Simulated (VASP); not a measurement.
The system is CdS.

```xyz
2
Lattice="0.0000 2.9392 2.9392 2.9392 0.0000 2.9392 2.9392 2.9392 0.0000" Properties=species:S:1:pos:R:3 pbc="T T T"
Cd    0.0000    0.0000    0.0000
S     1.4696    1.4696    1.4696
```

Base run:

* Program: VASP 6.6.1
* Functional: PBE
* Potentials or basis: VASP PAW PBE potentials, release 64 (Cd, S)
* Cutoff: 500 eV
* k mesh: 8 × 8 × 8
* Occupations: gaussian, width 0.01 eV
* Spin: no spin polarisation

Its results: band gap on the k mesh 1.10 eV, direct; pressure 1.7 GPa.

Task: The run is repeated on the same cell with these changes: k mesh from 8 × 8 × 8 to 2 × 2 × 2. What comes out?

Result: Band gap on the k mesh 0.94 eV, direct; pressure 4.9 GPa.

Caveats: some runs use coarse meshes.

Of two timed runs behind this (PBE single point; inputs of 2 atoms), the shorter took 10 s of wall time and the longer 43 s, on one MPI rank of Intel Xeon 8259CL. The hosts were shared, so the times are rough.
